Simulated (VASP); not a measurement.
Set up this calculation in VASP 6.6.1, as the native input.

```yaml
Task: single point
Functional: PBE
Potentials_or_basis: VASP PAW PBE potentials, release 64 (As)
Cutoff: 520 eV
k_mesh: 12 × 12 × 12
Occupations: gaussian, width 0.1 eV
Spin: no spin polarisation
Dipole_correction: no
Further_INCAR_settings: ALGO = Normal; EDIFF = 1e-06; NBANDS = 24
```

The structure of As lies in POSCAR:

```
As
1.0
   -1.8341207573      3.1767903389     -3.5602713458
    3.6682415147      0.0000000000     -3.5602713458
   -1.8341207574     -3.1767903389     -3.5602713458
As
6
Direct
    0.5833333333      0.9166666667      0.2500000000
    0.2500000000      0.5833333333      0.9166666667
    0.9166666667      0.2500000000      0.5833333333
    0.7500000000      0.4166666667      0.0833333333
    0.4166666667      0.0833333333      0.7500000000
    0.0833333333      0.7500000000      0.4166666667
```

This isn't the form of As at room conditions, which is rhombohedral.

The input as run:

INCAR

```
PREC = Accurate ; ENCUT = 520
EDIFF = 1E-6 ; ISMEAR = 0
SIGMA = 0.1 ; LREAL = F
LASPH = T ; NELM = 100
ALGO = Normal ; ISIF = 2
LWAVE = F ; LCHARG = T
GGA = PE ; LELF = T
LVHAR = T ; NBANDS = 24
```

KPOINTS

```
Automatic mesh
0
Gamma
  12 12 12
```

Potentials or basis: VASP PAW PBE potentials, release 64 (As).

The run is started by

```sh
$ cat potpaw_PBE.64/As/POTCAR > POTCAR
$ mpirun -np 1 vasp_std > vasp.out
```

Results of the run:

The pressure is 0.1 GPa and the band gap on the k mesh is zero (bands 15 and 16 overlap by 2.23 eV).

It took 5 min on 1 thread of Intel(R) Xeon(R) Platinum 8488C (Sapphire Rapids) (shared host), peak memory 0.52 GiB.
